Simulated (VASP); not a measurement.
Write the native input for VASP 6.6.1 that does the following.

```
Task                   : single point
Functional             : r2SCAN
Potentials or basis    : VASP PAW PBE potentials, release 64 (Ga_d, N)
Cutoff                 : 520 eV
k mesh                 : 10 × 10 × 2
Occupations            : gaussian, width 0.05 eV
Spin                   : no spin polarisation
Dipole correction      : no
Further INCAR settings : ALGO = Normal; EDIFF = 1e-06; NBANDS = 66
```

Crystal: GaN.

```xyz
12
Lattice="2.2535 -2.2535 0.0000 2.2535 0.0000 -2.2535 12.7697 7.1362 7.1362" Properties=species:S:1:pos:R:3 pbc="T T T"
Ga    3.5677   -0.9393   -0.9393
Ga    8.0747    8.0747    8.0747
Ga    3.5677    1.3142    1.3142
Ga    8.0747    3.5677    3.5677
Ga    3.5677    3.5677    3.5677
Ga    8.0747    5.8212    5.8212
N     6.9480    2.4410    2.4410
N     6.9480    0.1875    0.1875
N     6.9480    4.6945    4.6945
N    11.4550    6.9480    6.9480
N     6.9480    6.9480    6.9480
N     2.4410    0.1875    0.1875
```

The input as run:

POSCAR

```
GaN
1.0
    2.2535006075     -2.2535006075      0.0000000000
    2.2535006075      0.0000000000     -2.2535006075
   12.7696865425      7.1361603738      7.1361603738
Ga N
6 6
Direct
    0.6146131933      0.6146131933      0.0624666667
   -0.7464701400     -0.7464701400      0.8958000000
    0.1423965267      0.1423965267      0.2291333333
    0.1979631933      0.1979631933      0.5624666667
   -0.3298201400     -0.3298201400      0.3958000000
   -0.2742534733     -0.2742534733      0.7291333333
    0.3021256933      0.3021256933      0.4374666667
    0.7743423600      0.7743423600      0.2708000000
   -0.1700909733     -0.1700909733      0.6041333333
   -0.1145243067     -0.1145243067      0.9374666667
   -0.6423076400     -0.6423076400      0.7708000000
    0.2465590267      0.2465590267      0.1041333333
```

INCAR.step1

```
SYSTEM = GaN
  PREC = Accurate
  ENCUT = 520
  ISMEAR = 0
  SIGMA = 0.05
  LREAL = .FALSE.
  LASPH = .TRUE.
  NELM = 60
  NBANDS = 66
  GGA = PE
  ALGO = Normal
  EDIFF = 1E-4
  LWAVE = .TRUE.
  LCHARG = .FALSE.
```

INCAR.step2

```
SYSTEM = GaN
  PREC = Accurate
  ENCUT = 520
  EDIFF = 1E-6
  ISMEAR = 0
  SIGMA = 0.05
  LREAL = .FALSE.
  LASPH = .TRUE.
  NELM = 60
  ALGO = Normal
  ISIF = 2
  LWAVE = .FALSE.
  LCHARG = .TRUE.
  METAGGA = R2SCAN
  LMIXTAU = .TRUE.
  LELF = .TRUE.
  LVHAR = .TRUE.
  NBANDS = 66
  ISTART = 1
```

KPOINTS

```
regular mesh
0
G
  10 10 2
  0 0 0
```

Potentials or basis: VASP PAW PBE potentials, release 64 (Ga_d, N).

Launch:

```console
$ cat potpaw_PBE.64/Ga_d/POTCAR potpaw_PBE.64/N/POTCAR > POTCAR
$ cp INCAR.step1 INCAR
$ mpirun -np 1 vasp_std > vasp.out
$ cp INCAR.step2 INCAR
$ mpirun -np 1 vasp_std > vasp.out
```

Results of the run:

* Pressure: -1.1 GPa
* Largest force: 1.476 eV/Å
* Band gap on the k mesh: 1.86 eV, direct

Caveat: the PAW data sets were made with another functional, which shifts forces and pressure a little.

It took 44 min on 1 thread of AMD EPYC 7R43 64-Core Processor (Zen 3) (shared host), peak memory 0.49 GiB.
